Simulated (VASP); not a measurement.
A run of VASP 6.6.1:

File INCAR:

```
  ALGO = Normal
  EDIFF = 1E-7
  EDIFFG = -0.001
  ENCUT = 600
  GGA = PS
  IBRION = 2
  ISIF = 3
  ISMEAR = -1
  LASPH = T
  LCHARG = F
  LREAL = F
  LWAVE = F
  NELM = 100
  NSW = 80
  PREC = Accurate
  SIGMA = 0.15
```

KPOINTS

```
k-points
0
Gamma
  24 24 12
```

File POSCAR:

```
Be
1.0
    2.2550681433      0.0000000000      0.0000000000
   -1.1275340716      1.9529462993      0.0000000000
    0.0000000000      0.0000000000      3.5583492365
Be
2
Direct
    0.3333333333      0.6666666667      0.2500000000
    0.6666666667      0.3333333333      0.7500000000
```

Potentials or basis: VASP PAW PBE potentials, release 64 (Be).

Run with:

```bash
$ cat potpaw_PBE.64/Be/POTCAR > POTCAR
$ mpirun -np 1 vasp_std > vasp.out
```

Hardware: 1 thread of Intel Xeon 8481C, on a shared host.

Problem. How long does it take, and how much memory?

Solution. It took 45 s on 1 thread of Intel Xeon 8481C, with other jobs on the host, peak memory 0.16 GiB. Counts: scf iterations 22, k points 427, ion steps 5.
